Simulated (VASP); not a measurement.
Set up this calculation in VASP 6.6.1, as the native input.

```
Task                   : relaxation of cell and atoms
Functional             : PBE
Potentials or basis    : VASP PAW PBE potentials, release 64 (Tl_d, Pd, N)
Cutoff                 : 600 eV
k mesh                 : 3 × 3 × 2
Occupations            : gaussian, width 0.15 eV
Spin                   : no spin polarisation
Dipole correction      : no
Further INCAR settings : ALGO = Normal; EDIFF = 1e-07; IBRION = 2; EDIFFG = -0.08; NSW = 36; ISIF = 3
```

The structure of TlPdN lies in POSCAR:

```
TlPdN
1.0
    4.7936998900      0.0000000000      0.0000000000
   -2.3968499500      4.1514658800      0.0000000000
    0.0000000000      0.0000000000      5.8517212500
Tl Pd N
2 2 2
Direct
    0.3333333300      0.6666666700      0.5000000000
    0.6666666700      0.3333333300      0.5000000000
    0.0000000000      0.0000000000      0.7449010100
    0.0000000000      0.0000000000      0.2550989900
    0.3333333300      0.6666666700      0.0000000000
    0.6666666700      0.3333333300      0.0000000000
```

The cell was generated, and may not be a known phase.

These files were run (other wordings do the same):

INCAR

```
SYSTEM = TlPdN
PREC = Accurate
ENCUT = 600
EDIFF = 1E-7
ISMEAR = 0
SIGMA = 0.15
LREAL = .False.
LASPH = .True.
NELM = 120
ALGO = Normal
ISIF = 3
LWAVE = .False.
LCHARG = .False.
GGA = PE
IBRION = 2
NSW = 36
EDIFFG = -0.08
GGA_COMPAT = .False.
NELMIN = 4
```

KPOINTS

```
Automatic mesh
0
Gamma
  3 3 2
  0 0 0
```

Potentials or basis: VASP PAW PBE potentials, release 64 (Tl_d, Pd, N).

Launch:

```bash
$ cat potpaw_PBE.64/Tl_d/POTCAR potpaw_PBE.64/Pd/POTCAR potpaw_PBE.64/N/POTCAR > POTCAR
$ mpirun -np 1 vasp_std > vasp.out
```

Results of the run:

- Relaxed volume: 17.59 Å³/atom
- Relaxed cell: a = 5.011 Å, b = 5.011 Å, c = 4.853 Å, α = 90.00°, β = 90.00°, γ = 120.00°
- Space group after relaxing (to 0.1 Å): P6/mmm (No. 191)
- Energy gained by relaxing: 244.8 meV/atom
- Ionic steps: 13
- Pressure after relaxing: 0.1 GPa
- Largest force after relaxing: 0.007 eV/Å
- Band gap on the k mesh: zero (bands 28 and 29 overlap by 0.44 eV)

Caveat: the k points lie up to 0.65 Å⁻¹ apart in the final cell; a cell axis changed by over 15 % at a fixed basis, so the end point is rough; spin-orbit coupling is left out, which moves the levels of the heavy elements.

Wall time 5.9 min on 1 thread of Intel(R) Xeon(R) Processor (Emerald Rapids) (shared host), peak memory 0.3 GiB.
